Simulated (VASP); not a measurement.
# ErTl3Br (P4/mmm) in VASP: further runs

The runs below take ErTl3Br through single point, with PBE.

Everything below comes from runs of VASP 6.6.1. Logs are shortened: lines on timing, memory, paths and dates and some standing lists are left out, and cuts for length are marked.

### 1 The cell of the first run

Symmetry: P4/mmm, No. 123, tetragonal system. Conventional cell: a = 4.309 Å, b = 4.309 Å, c = 9.094 Å, α = 90.00°, β = 90.00°, γ = 90.00°. Within 4.6 Å of Er (site symmetry 4/mmm) lie 8 Tl at 3.40 Å and 4 Er at 4.31 Å and 2 Br at 4.55 Å. Tl (site symmetry 4mm) has 2 Tl at 3.03 Å and 4 Er at 3.40 Å within 4.0 Å. Within 4.0 Å of Tl (site symmetry 4/mmm) lie 2 Tl at 3.03 Å and 4 Br at 3.05 Å. Within 4.0 Å of Br (site symmetry 4/mmm) lie 4 Tl at 3.05 Å.

The cell was generated, and may not be a known phase.

### 2 Single point, PBE

The input, INCAR:

```
PREC = Accurate
ENCUT = 500
EDIFF = 1E-6
ISMEAR = 0
SIGMA = 0.1
LREAL = False
LASPH = True
NELM = 200
ALGO = Normal
ISIF = 2
LWAVE = False
LCHARG = False
GGA = PE
NBANDS = 36
GGA_COMPAT = False
LMAXMIX = 6
```

The input, KPOINTS:

```
regular mesh
0
Gamma
  4 4 2
```

The input, POSCAR:

```
ErTl3Br
1.0
    4.3091322129      0.0000000000      0.0000000000
    0.0000000000      4.3091322129      0.0000000000
    0.0000000000      0.0000000000      9.0943379711
Er Tl Br
1 3 1
Direct
    0.0000000000      0.0000000000      0.0000000000
    0.5000000000      0.5000000000      0.1665937007
    0.5000000000      0.5000000000      0.8334062993
    0.5000000000      0.5000000000      0.5000000000
    0.0000000000      0.0000000000      0.5000000000
```

Potentials or basis: VASP PAW PBE potentials, release 64 (Er_3, Tl_d, Br), 4f in core.

Command:

```sh
cat potpaw_PBE.64/Er_3/POTCAR potpaw_PBE.64/Tl_d/POTCAR potpaw_PBE.64/Br/POTCAR > POTCAR
mpirun -np 1 vasp_std > vasp.out
```

OUTCAR:

```text
PREC = Accurate
   ENCUT = 500
   EDIFF = 1E-6
   ISMEAR = 0
   LREAL = False
   LASPH = True
   NELM = 200
   ISIF = 2
   GGA = PE

 ion  position               nearest neighbor table
   1  0.000  0.000  0.000-   2 3.40   3 3.40   2 3.40   3 3.40   2 3.40   3 3.40   2 3.40   3 3.40

   2  0.500  0.500  0.167-   3 3.03   4 3.03   1 3.40   1 3.40   1 3.40   1 3.40
   3  0.500  0.500  0.833-   2 3.03   4 3.03   1 3.40   1 3.40   1 3.40   1 3.40
   4  0.500  0.500  0.500-   2 3.03   3 3.03   5 3.05   5 3.05   5 3.05   5 3.05
   5  0.000  0.000  0.500-   4 3.05   4 3.05   4 3.05   4 3.05

  LATTYP: Found a simple tetragonal cell.
 ALAT       =     4.3091322129
 C/A-ratio  =     2.1104801435

  Lattice vectors:

 A1 = (   4.3091322129,   0.0000000000,   0.0000000000)
 A2 = (   0.0000000000,   4.3091322129,   0.0000000000)
 A3 = (   0.0000000000,   0.0000000000,   9.0943379711)

Analysis of symmetry for initial positions (statically):
=====================================================================
 Subroutine PRICEL returns:
 Original cell was already a primitive cell.

 Routine SETGRP: Setting up the symmetry group for a
 simple tetragonal supercell.

 Subroutine GETGRP returns: Found 16 space group operations
 (whereof 16 operations were pure point group operations)
 out of a pool of 16 trial point group operations.

The static configuration has the point symmetry D_4h.

Analysis of symmetry for dynamics (positions and initial velocities):
=====================================================================
 Subroutine PRICEL returns:
 Original cell was already a primitive cell.

 Routine SETGRP: Setting up the symmetry group for a
 simple tetragonal supercell.

 Subroutine GETGRP returns: Found 16 space group operations
 (whereof 16 operations were pure point group operations)
 out of a pool of 16 trial point group operations.

The dynamic configuration has the point symmetry D_4h.

 Subroutine INISYM returns: Found 16 space group operations
 (whereof 16 operations are pure point group operations),
 and found     1 'primitive' translations

----------------------------------------------------------------------------------------

                                     Primitive cell

  volume of cell :     168.8693

  direct lattice vectors                    reciprocal lattice vectors
     4.309132213  0.000000000  0.000000000     0.232065286  0.000000000  0.000000000
     0.000000000  4.309132213  0.000000000     0.000000000  0.232065286  0.000000000
     0.000000000  0.000000000  9.094337971     0.000000000  0.000000000  0.109958526

  length of vectors
     4.309132213  4.309132213  9.094337971     0.232065286  0.232065286  0.109958526

  position of ions in fractional coordinates (direct lattice)
     0.000000000  0.000000000  0.000000000
     0.500000000  0.500000000  0.166593701
     0.500000000  0.500000000  0.833406299
     0.500000000  0.500000000  0.500000000
     0.000000000  0.000000000  0.500000000

  ion indices of the primitive-cell ions
   primitive index   ion index
                 1           1
                 2           2
                 3           3
                 4           4
                 5           5

----------------------------------------------------------------------------------------

 KPOINTS: regular mesh

Automatic generation of k-mesh.
 Grid dimensions read from file:
 generate k-points for:    4    4    2

 Generating k-lattice:

  Cartesian coordinates                     Fractional coordinates (reciprocal lattice)
     0.058016322  0.000000000  0.000000000     0.250000000  0.000000000  0.000000000
     0.000000000  0.058016322  0.000000000     0.000000000  0.250000000  0.000000000
     0.000000000  0.000000000  0.054979263     0.000000000  0.000000000  0.500000000

  Length of vectors
     0.058016322  0.058016322  0.054979263

  Shift w.r.t. Gamma in fractional coordinates (k-lattice)
     0.000000000  0.000000000  0.000000000

 Subroutine IBZKPT returns following result:
 ===========================================

 Found     12 irreducible k-points:

 Following reciprocal coordinates:
            Coordinates               Weight
  0.000000  0.000000  0.000000      1.000000
  0.250000  0.000000  0.000000      4.000000
  0.500000  0.000000  0.000000      2.000000
  0.250000  0.250000  0.000000      4.000000
  0.500000  0.250000  0.000000      4.000000
  0.500000  0.500000  0.000000      1.000000
  0.000000  0.000000  0.500000      1.000000
  0.250000  0.000000  0.500000      4.000000
  0.500000  0.000000  0.500000      2.000000
  0.250000  0.250000  0.500000      4.000000
  0.500000  0.250000  0.500000      4.000000
  0.500000  0.500000  0.500000      1.000000
   k-points           NKPTS =     12   k-points in BZ     NKDIM =     12   number of bands    NBANDS=     36
   number of dos      NEDOS =    301   number of ions     NIONS =      5
   total plane-waves  NPLWV =  71680
   dimension x,y,z NGX =    32 NGY =   32 NGZ =   70
   dimension x,y,z NGXF=    64 NGYF=   64 NGZF=  140
   ions per type =               1   3   1
   NGX,Y,Z   is equivalent  to a cutoff of  12.35, 12.35, 12.80 a.u.
   NGXF,Y,Z  is equivalent  to a cutoff of  24.69, 24.69, 25.59 a.u.
 SYSTEM =  unknown system
   PREC   = accura    normal or accurate (medium, high low for compatibility)
   ISTART =      0    job   : 0-new  1-cont  2-samecut
   ICHARG =      2    charge: 1-file 2-atom 10-const
   ISPIN  =      1    spin polarized calculation?
   LNONCOLLINEAR =      F non collinear calculations
   LSORBIT =      F    spin-orbit coupling
   LASPH  =      T    aspherical Exc in radial PAW
   ENCUT  =  500.0 eV  36.75 Ry    6.06 a.u.   7.86  7.86 16.58*2*pi/ulx,y,z
   NELM   =    200;   NELMIN=  2; NELMDL= -5     # of ELM steps
   EDIFF  = 0.1E-05   stopping-criterion for ELM
   LREAL  =      F    real-space projection
[... 7 lines left out ...]
   TEBEG  =    0.0;   TEEND  =   0.0 temperature during run
   PSTRESS=    0.0 pullay stress
   NELECT =      55.0000    total number of electrons
   NUPDOWN=      -1.0000    fix difference up-down
   EMIN   =  10.00;   EMAX   =-10.00  energy-range for DOS
   EFERMI =   0.00;   METHOD = LEGACY
   ISMEAR =     0;   SIGMA  =   0.10  broadening in eV -4-tet -1-fermi 0-gaus
   EFERMI_NEDOS =   21; number of points for ismear=-14 and -15
   IALGO  =     38    algorithm
   IMIX   =      4    mixing-type and parameters
     AMIX     =   0.40;   BMIX     =  1.00
     AMIX_MAG =   1.60;   BMIX_MAG =  1.00
  volume/ion in A,a.u.               =      33.77       227.92
  Fermi-wavevector in a.u.,A,eV,Ry     =   1.126364  2.128520 17.261660  1.268696
  Thomas-Fermi vector in A             =   2.263046
   LORBIT       =      0    0 simple, 1 ext, 2 COOP (PROOUT), +10 PAW based schemes
   GGA     = PE    functional components
   LHFCALC =     F    Hartree Fock is set to
   AEXX    =    0.0000 exact exchange contribution
   IVDW    =     0    specifies the selected vdW correction
   LEPSILON=     F    determine dielectric tensor
   LRPA    =     F    only Hartree local field effects (RPA)
 non-spin polarized calculation
 Gauss-broadening in eV      SIGMA  =   0.10
  energy-cutoff  :      500.00
  volume of cell :      168.87
 maximum number of plane-waves:      4312
 NGX is ok and might be reduce to    32
   NGX = 15   NGY = 15   NGZ = 33

 number of electron      55.0000012 magnetization

 Free energy of the ion-electron system (eV)
  ---------------------------------------------------
  ext. energy  EPLUGINS =         0.00000000
  ---------------------------------------------------
  free energy    TOTEN  =       -13.54974240 eV

  energy without entropy =      -13.53664664  energy(sigma->0) =      -13.54319452

 E-fermi :   3.7057     XC(G=0):  -9.0055

 val. band max:        3.5902769790   @ k =   0.5000   0.2500   0.5000
 cond. band min:       3.7170180414   @ k =   0.0000   0.0000   0.0000
 fundamental gap:      0.1267410624
 Fermi energy:         3.7057401583

 k-point     1 :       0.0000    0.0000    0.0000
  band No.  band energies     occupation
      1     -22.5186      2.00000
      2     -22.2689      2.00000
      3     -22.2689      2.00000
      4     -11.2908      2.00000
      5      -8.2087      2.00000
      6      -7.7029      2.00000
[... 28 lines left out ...]
     35       8.4514      0.00000
     36       9.3549      0.00000

 k-point     2 :       0.2500    0.0000    0.0000
  band No.  band energies     occupation
      1     -22.5167      2.00000
      2     -22.2868      2.00000
      3     -22.2676      2.00000
      4     -11.1900      2.00000
      5      -8.2056      2.00000
      6      -7.7352      2.00000
[... 28 lines left out ...]
     35       7.7604      0.00000
     36       7.9879      0.00000

 k-point     3 :       0.5000    0.0000    0.0000
  band No.  band energies     occupation
      1     -22.5148      2.00000
      2     -22.3047      2.00000
      3     -22.2663      2.00000
      4     -11.0822      2.00000
      5      -8.2030      2.00000
      6      -7.7645      2.00000
[... 28 lines left out ...]
     35       7.2411      0.00000
     36       7.4641      0.00000
[... 274 lines left out ...]
 k-point    11 :       0.5000    0.2500    0.5000
  band No.  band energies     occupation
      1     -22.5137      2.00000
      2     -22.3023      2.00000
      3     -22.2832      2.00000
      4     -11.1020      2.00000
      5      -7.9723      2.00000
      6      -7.8061      2.00000
[... 28 lines left out ...]
     35       7.7988      0.00000
     36       7.8954      0.00000

 k-point    12 :       0.5000    0.5000    0.5000
  band No.  band energies     occupation
      1     -22.5125      2.00000
      2     -22.2999      2.00000
      3     -22.2999      2.00000
      4     -11.1213      2.00000
      5      -7.9670      2.00000
      6      -7.7900      2.00000
[... 28 lines left out ...]
     35       8.0471      0.00000
     36       8.4559      0.00000

------------------------ aborting loop because EDIFF is reached ----------------------------------------

  FORCE on cell =-STRESS in cart. coord.  units (eV):
  Direction    XX          YY          ZZ          XY          YZ          ZX
  --------------------------------------------------------------------------------------
  -------------------------------------------------------------------------------------
  Total        0.0407471      0.0407471      0.1428166      0.0000000      0.0000000      0.0000000
  in kB        0.3865949      0.3865949      1.3549980      0.0000000      0.0000000      0.0000000
  external PRESSURE =       0.7093959 kB  Pullay stress =       0.0000000 kB

 VOLUME and BASIS-vectors are now :
 -----------------------------------------------------------------------------
  energy-cutoff  :      500.00
  volume of cell :      168.87
      direct lattice vectors                 reciprocal lattice vectors
     4.309132213  0.000000000  0.000000000     0.232065286  0.000000000  0.000000000
     0.000000000  4.309132213  0.000000000     0.000000000  0.232065286  0.000000000
     0.000000000  0.000000000  9.094337971     0.000000000  0.000000000  0.109958526

 POSITION                                       TOTAL-FORCE (eV/Angst)
 -----------------------------------------------------------------------------------
      0.00000      0.00000      0.00000         0.000000      0.000000      0.000000
      2.15457      2.15457      1.51506         0.000000      0.000000      0.038372
      2.15457      2.15457      7.57928         0.000000     -0.000000     -0.038372
      2.15457      2.15457      4.54717         0.000000      0.000000      0.000000
      0.00000      0.00000      4.54717         0.000000      0.000000      0.000000
 -----------------------------------------------------------------------------------
    total drift:                                0.000000     -0.000000      0.000000

  FREE ENERGIE OF THE ION-ELECTRON SYSTEM (eV)
  ---------------------------------------------------
  free  energy   TOTEN  =       -13.5497424000 eV

  energy  without entropy=      -13.5366466376  energy(sigma->0) =      -13.54319452
```

Wall time 60 s (1 thread of Intel Xeon Platinum 8259CL at 2.50GHz (Skylake/Cascade Lake), shared host); peak memory 0.28 GiB.

Results:

```
Free energy            : -13.5497 eV
Pressure               : 0.1 GPa
Largest force          : 0.038 eV/Å
Band gap on the k mesh : zero (an odd number of electrons rules out a gap without spin polarisation)
```

Forces on the atoms (eV/Å):
```
Er   0.000  0.000  0.000
Tl   0.000  0.000  0.038
Tl   0.000  0.000 -0.038
Tl   0.000  0.000  0.000
Br   0.000  0.000  0.000
```

Stress tensor (GPa, compression positive):
```
0.04 0.00 0.00
0.00 0.04 0.00
0.00 0.00 0.14
```

Caveat: the k points lie up to 0.36 Å⁻¹ apart, too coarse for converged energies and pressures of a metal; spin-orbit coupling is left out, which moves the levels of the heavy elements; the 4f electrons are frozen in the core, so they carry no moment and show no levels; the run has no spin polarisation.

### 3 Single point, PBE

This run uses another cell than the first one, of 35.31 Å³/atom.

The input, INCAR:

```
ALGO = Normal
EDIFF = 1E-6
ENCUT = 500
GGA = PE
GGA_COMPAT = False
ISIF = 2
ISMEAR = 0
LASPH = True
LCHARG = True
LELF = True
LMAXMIX = 6
LREAL = False
LVHAR = True
LWAVE = False
NBANDS = 36
NELM = 200
PREC = Accurate
SIGMA = 0.1
```

The input, KPOINTS:

```
k-points
0
Gamma
  4 4 2
```

The input, POSCAR:

```
ErTl3Br
1.0
    4.7802096500      0.0000000000      0.0000000000
    0.0000000000      4.7802096500      0.0000000000
    0.0000000000      0.0000000000      7.7264054800
Er Tl Br
1 3 1
Direct
    0.0000000000      0.0000000000      0.0000000000
    0.5000000000      0.5000000000      0.2084265400
    0.5000000000      0.5000000000      0.7915734600
    0.5000000000      0.5000000000      0.5000000000
    0.0000000000      0.0000000000      0.5000000000
```

Potentials or basis: VASP PAW PBE potentials, release 64 (Er_3, Tl_d, Br), 4f in core.

Command:

```sh
cat potpaw_PBE.64/Er_3/POTCAR potpaw_PBE.64/Tl_d/POTCAR potpaw_PBE.64/Br/POTCAR > POTCAR
mpirun -np 1 vasp_std > vasp.out
```

Run time: 70 s. Hardware: 1 thread of Intel Xeon Platinum 8259CL at 2.50GHz (Skylake/Cascade Lake), shared host; peak memory 0.29 GiB.

Results (log left out):

* Free energy: -7.8505 eV
* Pressure: 10.7 GPa
* Largest force: 11.585 eV/Å
* Band gap on the k mesh: zero (an odd number of electrons rules out a gap without spin polarisation)

Forces in eV/Å, atoms in the order of the input:
```
Er    0.000   0.000   0.000
Tl    0.000   0.000 -11.585
Tl    0.000   0.000  11.585
Tl    0.000   0.000   0.000
Br    0.000   0.000   0.000
```

Stress tensor (GPa, compression positive):
```
-5.37  0.00  0.00
 0.00 -5.37  0.00
 0.00  0.00 42.70
```

Levels at points of the mesh, in eV from the Fermi level:
```csv
k point,band 25,band 26,band 27,band 28,band 29,band 30
"(0.00, 0.00, 0.00)",-3.11,0.41,0.74,0.79,0.79,0.92
"(0.50, 0.00, 0.00)",-2.75,-2.46,-0.34,0.78,1.12,1.12
"(0.50, 0.50, 0.00)",-3.40,-0.65,-0.65,-0.50,-0.50,0.18
"(0.00, 0.00, 0.50)",-1.71,-1.62,0.42,0.79,0.79,1.42
"(0.50, 0.00, 0.50)",-1.74,-1.28,-0.97,-0.93,0.23,0.89
"(0.50, 0.50, 0.50)",-0.99,-0.87,-0.85,-0.85,-0.21,-0.21
```

Caveat: the k points lie up to 0.41 Å⁻¹ apart, too coarse for converged energies and pressures of a metal; spin-orbit coupling is left out, which moves the levels of the heavy elements; the 4f electrons are frozen in the core, so they carry no moment and show no levels; the run has no spin polarisation; forces of over 1 eV/Å act on the atoms, so gaps and moduli don't describe the material at rest. Spin polarisation is off, so any magnetic state and its effect on volume and gap are missing.

The gap in the log of VASP goes by the Fermi energy; the results here count the filled bands.